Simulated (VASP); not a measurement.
**InAs: single point with r2SCAN**

The system is InAs.

```xyz
16
Lattice="0.0000 6.1092 6.1092 6.1092 0.0000 6.1092 6.1092 6.1092 0.0000" Properties=species:S:1:pos:R:3 pbc="T T T"
In   -0.0072    0.0209   -0.0579
In    3.0612    3.0404    0.0317
In    3.0183    0.0363    3.0410
In    6.1364    3.0061    3.0603
In   -0.0105    3.0432    3.0467
In    3.0242    6.0661    3.0896
In    3.0514    3.0421    6.0839
In    6.1205    6.1524    6.1271
As    1.5453    1.5779    1.4941
As    4.5913    4.5941    1.5754
As    4.5471    1.6085    4.5829
As    7.6123    4.5699    4.5532
As    1.5118    4.5298    4.5823
As    4.6249    7.6242    4.6232
As    4.6192    4.5561    7.6044
As    7.6682    7.6394    7.6616
```

```json
{
 "Program": "VASP 6.6.1",
 "Task": "single point",
 "Functional": "r2SCAN",
 "Potentials or basis": "VASP PAW PBE potentials, release 64 (In_d, As)",
 "Cutoff": "520 eV",
 "k mesh": "2 × 2 × 2",
 "Occupations": "fermi-dirac, width 0.052 eV",
 "Spin": "no spin polarisation",
 "Dipole correction": "no",
 "Further INCAR settings": "LREAL = Auto; ALGO = Normal; EDIFF = 1e-06; NBANDS = 86"
}
```

| Item | Value |
| --- | --- |
| Pressure | 0.5 GPa |
| Largest force | 0.876 eV/Å |

Forces in eV/Å, atoms in the order of the input:
```
In  -0.137 -0.042  0.341
In   0.295  0.535 -0.361
In   0.277 -0.326 -0.065
In  -0.163  0.397 -0.146
In  -0.071 -0.089 -0.042
In   0.321  0.205  0.082
In  -0.092  0.301  0.491
In   0.258 -0.443  0.022
As  -0.419 -0.496  0.124
As   0.157 -0.023 -0.359
As   0.216 -0.800 -0.283
As   0.317  0.170  0.324
As  -0.143  0.272  0.070
As  -0.494  0.125 -0.353
As  -0.392  0.354  0.238
As   0.072 -0.142 -0.084
```

Stress tensor (GPa, compression positive):
```
 0.52 -0.10 -0.23
-0.10  0.46 -0.25
-0.23 -0.25  0.50
```

Levels at points of the mesh, in eV from the Fermi level:
| k point | band 69 | band 70 | band 71 | band 72 | band 73 | band 74 | band 75 | band 76 |
| --- | --- | --- | --- | --- | --- | --- | --- | --- |
| (0.00, 0.00, 0.00) | -0.95 | -0.11 | -0.08 | -0.05 | -0.02 | 1.09 | 1.11 | 1.16 |
| (0.50, 0.00, 0.00) | -0.73 | -0.64 | -0.63 | -0.55 | 1.36 | 1.48 | 2.34 | 2.36 |
| (0.00, 0.50, 0.00) | -0.68 | -0.65 | -0.61 | -0.57 | 1.40 | 1.45 | 2.42 | 2.43 |
| (0.00, 0.00, 0.50) | -0.71 | -0.64 | -0.60 | -0.57 | 1.40 | 1.47 | 2.30 | 2.45 |
| (0.50, 0.50, 0.50) | -0.74 | -0.67 | -0.63 | -0.52 | 1.33 | 1.46 | 2.30 | 2.40 |
| (0.50, 0.50, 0.00) | -1.16 | -1.10 | -1.07 | -1.04 | 2.42 | 2.48 | 2.71 | 2.72 |
| (0.00, 0.50, 0.50) | -1.17 | -1.12 | -1.07 | -1.02 | 2.44 | 2.47 | 2.72 | 2.72 |
| (0.50, 0.00, 0.50) | -1.22 | -1.10 | -1.05 | -0.99 | 2.41 | 2.50 | 2.69 | 2.77 |

Run time: 50 min on 1 thread of AMD EPYC 7R13, on a shared host, peak memory 0.71 GiB.

Caveat: the k points lie up to 0.45 Å⁻¹ apart; the PAW data sets were made with another functional, which shifts forces and pressure a little; spin-orbit coupling is left out, which moves the levels of the heavy elements.
